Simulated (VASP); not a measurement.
# NiBr3 (Pm-3m) in VASP: a series of runs

Runs on NiBr3. Level: PBE. Tasks: single point, relaxation of cell and atoms.

All numbers are computed with VASP 6.6.1; they aren't measurements. Logs are shortened: lines on timing, memory, paths and dates and some standing lists are left out, and cuts for length are marked.

## 1. The cell of the first run

Symmetry: Pm-3m, No. 221, cubic system. The conventional cell has a = 4.920 Å, b = 4.920 Å, c = 4.920 Å, α = 90.00°, β = 90.00°, γ = 90.00°. Within 3.2 Å of Ni (site symmetry m-3m) lie 6 Br at 2.46 Å. Br (site symmetry 4/mmm) has 2 Ni at 2.46 Å within 3.2 Å.

## 2. Single point, PBE

The input, INCAR:

```
SYSTEM = NiBr3
ALGO = Normal ; EDIFF = 1E-7
ENCUT = 520 ; GGA = PE
ISIF = 2 ; ISMEAR = 0
LASPH = .TRUE. ; LCHARG = .TRUE.
LELF = .TRUE. ; LREAL = .FALSE.
LVHAR = .TRUE. ; LWAVE = .FALSE.
NBANDS = 24 ; NELM = 60
PREC = Accurate ; SIGMA = 0.1
```

The input, KPOINTS:

```
k-points
0
G
  10 10 10
  0 0 0
```

The input, POSCAR:

```
NiBr3
1.0
    4.9200358078      0.0000000000      0.0000000000
    0.0000000000      4.9200358078      0.0000000000
    0.0000000000      0.0000000000      4.9200358078
Ni Br
1 3
Direct
    0.0000000000      0.0000000000      0.0000000000
    0.5000000000      0.0000000000      0.0000000000
    0.0000000000      0.5000000000      0.0000000000
    0.0000000000      0.0000000000      0.5000000000
```

Potentials or basis: VASP PAW PBE potentials, release 64 (Ni, Br).

Run with:

```bash
cat potpaw_PBE.64/Ni/POTCAR potpaw_PBE.64/Br/POTCAR > POTCAR
mpirun -np 1 vasp_std > vasp.out
```

OUTCAR:

```text
SYSTEM = NiBr3
   EDIFF = 1E-7
   ENCUT = 520
   GGA = PE
   ISIF = 2
   ISMEAR = 0
   LASPH = .TRUE.
   LREAL = .FALSE.
   NELM = 60
   PREC = Accurate

 ion  position               nearest neighbor table
   1  0.000  0.000  0.000-   2 2.46   3 2.46   4 2.46   4 2.46   3 2.46   2 2.46
   2  0.500  0.000  0.000-   1 2.46   1 2.46
   3  0.000  0.500  0.000-   1 2.46   1 2.46
   4  0.000  0.000  0.500-   1 2.46   1 2.46

  LATTYP: Found a simple cubic cell.
 ALAT       =     4.9200358078

  Lattice vectors:

 A1 = (   4.9200358078,   0.0000000000,   0.0000000000)
 A2 = (   0.0000000000,   4.9200358078,   0.0000000000)
 A3 = (   0.0000000000,   0.0000000000,   4.9200358078)

Analysis of symmetry for initial positions (statically):
=====================================================================
 Subroutine PRICEL returns:
 Original cell was already a primitive cell.

 Routine SETGRP: Setting up the symmetry group for a
 simple cubic supercell.

 Subroutine GETGRP returns: Found 48 space group operations
 (whereof 48 operations were pure point group operations)
 out of a pool of 48 trial point group operations.

The static configuration has the point symmetry O_h .

Analysis of symmetry for dynamics (positions and initial velocities):
=====================================================================
 Subroutine PRICEL returns:
 Original cell was already a primitive cell.

 Routine SETGRP: Setting up the symmetry group for a
 simple cubic supercell.

 Subroutine GETGRP returns: Found 48 space group operations
 (whereof 48 operations were pure point group operations)
 out of a pool of 48 trial point group operations.

The dynamic configuration has the point symmetry O_h .

 Subroutine INISYM returns: Found 48 space group operations
 (whereof 48 operations are pure point group operations),
 and found     1 'primitive' translations

----------------------------------------------------------------------------------------

                                     Primitive cell

  volume of cell :     119.0981

  direct lattice vectors                    reciprocal lattice vectors
     4.920035808  0.000000000  0.000000000     0.203250553  0.000000000  0.000000000
     0.000000000  4.920035808  0.000000000     0.000000000  0.203250553  0.000000000
     0.000000000  0.000000000  4.920035808     0.000000000  0.000000000  0.203250553

  length of vectors
     4.920035808  4.920035808  4.920035808     0.203250553  0.203250553  0.203250553

  position of ions in fractional coordinates (direct lattice)
     0.000000000  0.000000000  0.000000000
     0.500000000  0.000000000  0.000000000
     0.000000000  0.500000000  0.000000000
     0.000000000  0.000000000  0.500000000

  ion indices of the primitive-cell ions
   primitive index   ion index
                 1           1
                 2           2
                 3           3
                 4           4

----------------------------------------------------------------------------------------

 KPOINTS: k-points

Automatic generation of k-mesh.
 Grid dimensions read from file:
 generate k-points for:   10   10   10

 Generating k-lattice:

  Cartesian coordinates                     Fractional coordinates (reciprocal lattice)
     0.020325055  0.000000000  0.000000000     0.100000000  0.000000000  0.000000000
     0.000000000  0.020325055  0.000000000     0.000000000  0.100000000  0.000000000
     0.000000000  0.000000000  0.020325055     0.000000000  0.000000000  0.100000000

  Length of vectors
     0.020325055  0.020325055  0.020325055

  Shift w.r.t. Gamma in fractional coordinates (k-lattice)
     0.000000000  0.000000000  0.000000000

 Subroutine IBZKPT returns following result:
 ===========================================

 Found     56 irreducible k-points:

 Following reciprocal coordinates:
            Coordinates               Weight
  0.000000  0.000000  0.000000      1.000000
  0.100000  0.000000  0.000000      6.000000
  0.200000  0.000000  0.000000      6.000000
  0.300000  0.000000  0.000000      6.000000
[... 51 lines left out ...]
     24       9.2782      0.00000

 k-point     4 :       0.3000    0.0000    0.0000
  band No.  band energies     occupation
      1     -14.5453      2.00000
      2     -13.7269      2.00000
      3     -13.5264      2.00000
      4      -4.1162      2.00000
      5      -3.6285      2.00000
      6      -3.6285      2.00000
[... 16 lines left out ...]
     23       9.6749      0.00000
     24       9.8128      0.00000

 k-point     5 :       0.4000    0.0000    0.0000
  band No.  band energies     occupation
      1     -14.4374      2.00000
      2     -13.8341      2.00000
      3     -13.5238      2.00000
      4      -4.2091      2.00000
      5      -3.5269      2.00000
      6      -3.5269      2.00000
[... 16 lines left out ...]
     23      10.0902      0.00000
     24      10.1379      0.00000

 k-point     6 :       0.5000    0.0000    0.0000
  band No.  band energies     occupation
      1     -14.3839      2.00000
      2     -13.8874      2.00000
      3     -13.5227      2.00000
      4      -4.2426      2.00000
      5      -3.4815      2.00000
      6      -3.4815      2.00000
[... 16 lines left out ...]
     23      10.2967      0.00000
     24      10.2967      0.00000
[... 379 lines left out ...]
 k-point    21 :       0.5000    0.5000    0.0000
  band No.  band energies     occupation
      1     -13.9786      2.00000
      2     -13.8680      2.00000
      3     -13.8680      2.00000
      4      -5.1605      2.00000
      5      -3.4327      2.00000
      6      -3.3186      2.00000
[... 16 lines left out ...]
     23       9.7853      0.00000
     24       9.7853      0.00000

 k-point    22 :       0.1000    0.1000    0.1000
  band No.  band energies     occupation
      1     -14.6688      2.00000
      2     -13.5665      2.00000
      3     -13.5665      2.00000
      4      -4.0229      2.00000
      5      -3.7349      2.00000
      6      -3.7349      2.00000
[... 16 lines left out ...]
     23       9.2355      0.00000
     24       9.2355      0.00000

 k-point    23 :       0.2000    0.1000    0.1000
  band No.  band energies     occupation
      1     -14.6004      2.00000
      2     -13.6310      2.00000
      3     -13.5636      2.00000
      4      -4.1701      2.00000
      5      -3.6703      2.00000
      6      -3.6579      2.00000
[... 16 lines left out ...]
     23       9.4705      0.00000
     24       9.5788      0.00000

 k-point    24 :       0.3000    0.1000    0.1000
  band No.  band energies     occupation
      1     -14.4994      2.00000
      2     -13.7274      2.00000
      3     -13.5601      2.00000
      4      -4.3194      2.00000
      5      -3.5764      2.00000
      6      -3.5723      2.00000
[... 16 lines left out ...]
     23       9.6501      0.00000
     24      10.0834      0.00000

 [... further k-points ...]

------------------------ aborting loop because EDIFF is reached ----------------------------------------

  FORCE on cell =-STRESS in cart. coord.  units (eV):
  Direction    XX          YY          ZZ          XY          YZ          ZX
  --------------------------------------------------------------------------------------
  -------------------------------------------------------------------------------------
  Total        0.0177659      0.0177659      0.0177659      0.0000000     -0.0000000      0.0000000
  in kB        0.2389968      0.2389968      0.2389968      0.0000000     -0.0000000      0.0000000
  external PRESSURE =       0.2389968 kB  Pullay stress =       0.0000000 kB

 VOLUME and BASIS-vectors are now :
 -----------------------------------------------------------------------------
  energy-cutoff  :      520.00
  volume of cell :      119.10
      direct lattice vectors                 reciprocal lattice vectors
     4.920035808  0.000000000  0.000000000     0.203250553  0.000000000  0.000000000
     0.000000000  4.920035808  0.000000000     0.000000000  0.203250553  0.000000000
     0.000000000  0.000000000  4.920035808     0.000000000  0.000000000  0.203250553

 POSITION                                       TOTAL-FORCE (eV/Angst)
 -----------------------------------------------------------------------------------
      0.00000      0.00000      0.00000         0.000000      0.000000      0.000000
      2.46002      0.00000      0.00000         0.000000      0.000000      0.000000
      0.00000      2.46002      0.00000         0.000000      0.000000      0.000000
      0.00000      0.00000      2.46002         0.000000      0.000000      0.000000
 -----------------------------------------------------------------------------------
    total drift:                               -0.000000     -0.000000     -0.000000

  FREE ENERGIE OF THE ION-ELECTRON SYSTEM (eV)
  ---------------------------------------------------
  free  energy   TOTEN  =       -10.5775313882 eV

  energy  without entropy=      -10.5579188756  energy(sigma->0) =      -10.56772513
```

Wall time 3.1 min (1 thread of AMD EPYC 7R13 (Zen 3), shared host); peak memory 0.29 GiB.

Results:

| Quantity | Value |
| --- | --- |
| Free energy | -10.5775 eV |
| Pressure | 0.0 GPa |
| Band gap on the k mesh | zero (an odd number of electrons rules out a gap without spin polarisation) |

Caveat: an odd number of electrons without spin polarisation forces a metal; a magnetic or distorted state may lie lower; the run has no spin polarisation; semilocal functionals often make such compounds metallic where correlation or magnetic order opens a gap, which also shifts bond lengths. Spin polarisation is off, so any magnetic state and its effect on volume and gap are missing.

## 3. Single point, PBE, collinear spin, ferromagnetic start

This run uses another cell than the first one, of 33.16 Å³/atom.

The input, INCAR:

```
SYSTEM = NiBr3
ALGO     = Normal         ! electronic algorithm
EDIFF    = 1E-6           ! SCF threshold, eV
ENCUT    = 520            ! plane-wave cutoff, eV
GGA      = PE             ! functional
ISIF     = 2              ! what is computed and relaxed
ISMEAR   = 0              ! smearing method
ISPIN    = 2              ! spin polarisation
LASPH    = .TRUE.         ! aspherical terms in the spheres
LCHARG   = .FALSE.        ! write CHGCAR
LMAXMIX  = 4              ! l up to which the mixer works
LORBIT   = 11             ! projections on sites
LREAL    = .FALSE.        ! projectors in reciprocal space
LWAVE    = .FALSE.        ! write WAVECAR
MAGMOM   = 2 0 0 0        ! initial moments
NBANDS   = 28             ! bands
NELM     = 150            ! most SCF steps
PREC     = Accurate       ! precision mode
SIGMA    = 0.1            ! smearing width, eV
```

The input, KPOINTS:

```
k-points
0
G
  4 4 4
  0 0 0
```

The input, POSCAR:

```
NiBr3
1.0
    5.1000000000      0.0000000000      0.0000000000
    0.0000000000      5.1000000000      0.0000000000
    0.0000000000      0.0000000000      5.1000000000
Ni Br
1 3
Direct
    0.0000000000      0.0000000000      0.0000000000
    0.5000000000      0.0000000000      0.0000000000
    0.0000000000      0.5000000000      0.0000000000
    0.0000000000      0.0000000000      0.5000000000
```

Potentials or basis: VASP PAW PBE potentials, release 64 (Ni, Br).

Run with:

```bash
cat potpaw_PBE.64/Ni/POTCAR potpaw_PBE.64/Br/POTCAR > POTCAR
mpirun -np 1 vasp_std > vasp.out
```

Wall time 2.6 min (1 thread of AMD EPYC 7R13 (Zen 3), shared host); peak memory 0.28 GiB.

Results (log left out):

```yaml
Free_energy: -10.5426 eV
Pressure: -3.3 GPa
Net_moment: 0.00 μB per cell
Valence_electrons_inside_the_program's_atomic_spheres: Ni 8.88; Br 4.77
```

Levels at points of the mesh, in eV from the Fermi level:
Spin up:
```csv
k point,band 13,band 14,band 15,band 16,band 17,band 18
"(0.00, 0.00, 0.00)",-0.72,-0.72,-0.42,-0.42,-0.42,2.52
"(0.50, 0.00, 0.00)",-0.53,-0.53,-0.25,-0.18,-0.18,5.63
"(0.50, 0.50, 0.00)",-0.36,-0.17,-0.17,0.16,1.58,7.56
"(0.50, 0.50, 0.50)",0.17,0.17,0.17,1.59,1.59,6.56
```
Spin down:
```tsv
k point	band 13	band 14	band 15	band 16	band 17	band 18
(0.00, 0.00, 0.00)	-0.72	-0.72	-0.41	-0.41	-0.41	2.52
(0.50, 0.00, 0.00)	-0.53	-0.53	-0.25	-0.18	-0.18	5.64
(0.50, 0.50, 0.00)	-0.36	-0.17	-0.17	0.16	1.58	7.56
(0.50, 0.50, 0.50)	0.17	0.17	0.17	1.59	1.59	6.56
```

Caveat: the cell stands under tension; the moments typed at the start vanished in this run; semilocal functionals often make such compounds metallic where correlation or magnetic order opens a gap, which also shifts bond lengths.

## 4. Relaxation of cell and atoms, PBE

The input, INCAR:

```
SYSTEM = NiBr3
  ALGO = Normal
  EDIFF = 1E-6
  EDIFFG = -0.01
  ENCUT = 600
  GGA = PE
  IBRION = 2
  ISIF = 3
  ISMEAR = 0
  LASPH = .TRUE.
  LCHARG = .FALSE.
  LREAL = .FALSE.
  LWAVE = .FALSE.
  NELM = 60
  NSW = 100
  PREC = Accurate
  SIGMA = 0.1
```

The input, KPOINTS:

```
k-points
0
G
  10 10 10
  0 0 0
```

The input, POSCAR:

```
NiBr3
1.0
    4.9200358078      0.0000000000      0.0000000000
    0.0000000000      4.9200358078      0.0000000000
    0.0000000000      0.0000000000      4.9200358078
Ni Br
1 3
Direct
    0.0000000000      0.0000000000      0.0000000000
    0.5000000000      0.0000000000      0.0000000000
    0.0000000000      0.5000000000      0.0000000000
    0.0000000000      0.0000000000      0.5000000000
```

Run with:

```bash
cat potpaw_PBE.64/Ni/POTCAR potpaw_PBE.64/Br/POTCAR > POTCAR
mpirun -np 1 vasp_std > vasp.out
```

It took 2.1 min on 1 thread of AMD EPYC 7R13 (Zen 3), shared host; peak memory 0.3 GiB.

Results (log left out):

* Free energy: -10.5772 eV
* Pressure after relaxing: 0.0 GPa
* Band gap on the k mesh: zero (an odd number of electrons rules out a gap without spin polarisation)

Final structure:
```
Ni Br
1.0
     4.92004    0.00000    0.00000
     0.00000    4.92004    0.00000
     0.00000    0.00000    4.92004
Ni Br
1 3
Direct
  0.00000 0.00000 0.00000
  0.50000 0.00000 0.00000
  0.00000 0.50000 0.00000
  0.00000 0.00000 0.50000
```

Levels at points of the mesh, in eV from the Fermi level:
| k point | band 12 | band 13 | band 14 | band 15 | band 16 | band 17 | band 18 | band 19 |
| --- | --- | --- | --- | --- | --- | --- | --- | --- |
| (0.00, 0.00, 0.00) | -0.89 | -0.89 | -0.89 | -0.48 | -0.48 | -0.48 | 2.78 | 5.70 |
| (0.50, 0.00, 0.00) | -1.08 | -0.63 | -0.63 | -0.23 | -0.23 | -0.23 | 6.23 | 7.62 |
| (0.50, 0.50, 0.00) | -0.80 | -0.45 | -0.21 | -0.21 | 0.19 | 1.90 | 7.76 | 7.76 |
| (0.50, 0.50, 0.50) | -0.43 | 0.20 | 0.20 | 0.20 | 1.91 | 1.91 | 6.22 | 6.69 |

Caveat: the relaxation stopped at its first step, so nothing moved; an odd number of electrons without spin polarisation forces a metal; a magnetic or distorted state may lie lower; the run has no spin polarisation; semilocal functionals often make such compounds metallic where correlation or magnetic order opens a gap, which also shifts bond lengths.

## 5. Relaxation of cell and atoms, PBE

This run uses another cell than the first one, of 33.16 Å³/atom.

The input, INCAR:

```
PREC     = Accurate       # precision mode
ENCUT    = 600            # plane-wave cutoff, eV
EDIFF    = 1E-6           # SCF threshold, eV
ISMEAR   = 0              # smearing method
SIGMA    = 0.1            # smearing width, eV
LREAL    = F              # projectors in reciprocal space
LASPH    = T              # aspherical terms in the spheres
NELM     = 100            # most SCF steps
ALGO     = Normal         # electronic algorithm
ISIF     = 3              # what is computed and relaxed
LWAVE    = F              # write WAVECAR
LCHARG   = F              # write CHGCAR
GGA      = PE             # functional
IBRION   = 2              # ionic algorithm
NSW      = 100            # ionic steps
EDIFFG   = -0.01          # ionic threshold
```

The input, KPOINTS:

```
regular mesh
0
Gamma
  10 10 10
```

The input, POSCAR:

```
NiBr3
1.0
    5.1000000000      0.0000000000      0.0000000000
    0.0000000000      5.1000000000      0.0000000000
    0.0000000000      0.0000000000      5.1000000000
Ni Br
1 3
Direct
    0.0000000000      0.0000000000      0.0000000000
    0.5000000000      0.0000000000      0.0000000000
    0.0000000000      0.5000000000      0.0000000000
    0.0000000000      0.0000000000      0.5000000000
```

Run with:

```bash
cat potpaw_PBE.64/Ni/POTCAR potpaw_PBE.64/Br/POTCAR > POTCAR
mpirun -np 1 vasp_std > vasp.out
```

Wall time 7.9 min (1 thread of AMD EPYC 7R13 (Zen 3), shared host); peak memory 0.36 GiB.

Results (log left out):

- Free energy: -10.5784 eV
- Relaxed volume: 29.80 Å³/atom
- Relaxed cell: a = 4.921 Å, b = 4.921 Å, c = 4.921 Å, α = 90.00°, β = 90.00°, γ = 90.00°
- Space group after relaxing (to 0.1 Å): Pm-3m (No. 221)
- Energy gained by relaxing: 36.7 meV/atom
- Ionic steps: 6
- Pressure after relaxing: 0.0 GPa
- Band gap on the k mesh: zero (an odd number of electrons rules out a gap without spin polarisation)

The path:
```csv
step,energy change (eV),largest force (eV/Å),pressure (GPa),volume (Å³)
1,0.0000,0.0000,-3.06,132.65
2,-0.1438,0.0000,-0.50,120.87
3,-0.1466,0.0000,-0.09,119.42
4,-0.1466,0.0000,0.10,119.11
5,-0.1466,0.0000,-0.11,119.43
6,-0.1466,0.0000,0.05,119.20
```

Final structure:
```xyz
4
Lattice="4.9214 0.0000 0.0000 0.0000 4.9214 0.0000 0.0000 0.0000 4.9214" Properties=species:S:1:pos:R:3 pbc="T T T"
Ni    0.0000    0.0000    0.0000
Br    2.4607    0.0000    0.0000
Br    0.0000    2.4607    0.0000
Br    0.0000    0.0000    2.4607
```

Levels at points of the mesh, in eV from the Fermi level:
```
           k point  band 13  band 14  band 15  band 16  band 17  band 18  band 19
(0.00, 0.00, 0.00)    -0.89    -0.89    -0.48    -0.48    -0.48     2.78     5.70
(0.50, 0.00, 0.00)    -0.63    -0.63    -0.23    -0.23    -0.23     6.23     7.62
(0.50, 0.50, 0.00)    -0.45    -0.21    -0.21     0.19     1.89     7.76     7.76
(0.50, 0.50, 0.50)     0.20     0.20     0.20     1.91     1.91     6.22     6.69
```

Caveat: an odd number of electrons without spin polarisation forces a metal; a magnetic or distorted state may lie lower; the run has no spin polarisation; semilocal functionals often make such compounds metallic where correlation or magnetic order opens a gap, which also shifts bond lengths. Spin polarisation is off, so any magnetic state and its effect on volume and gap are missing.

## 6. The runs side by side

```tsv
task	cell	cutoff (eV)	gap on the mesh (eV)	pressure (GPa)
single point	a = 4.920 Å, 4 atoms	520	none	0.0
relaxation of cell and atoms	relaxed from a = 4.920 Å, 4 atoms	600	none	0.0
relaxation of cell and atoms	relaxed from a = 5.100 Å, 4 atoms	600	none	0.0
```

Alike in all rows: level PBE; potentials or basis VASP PAW PBE potentials, release 64 (Ni, Br); no spin polarisation; k mesh 10 × 10 × 10; smearing gaussian 0.1 eV.

Caveats: an odd number of electrons without spin polarisation forces a metal; a magnetic or distorted state may lie lower; the run has no spin polarisation; semilocal functionals often make such compounds metallic where correlation or magnetic order opens a gap, which also shifts bond lengths; the relaxation stopped at its first step, so nothing moved (at least some runs).

Absolute energies hang on the potentials; compare differences alone.
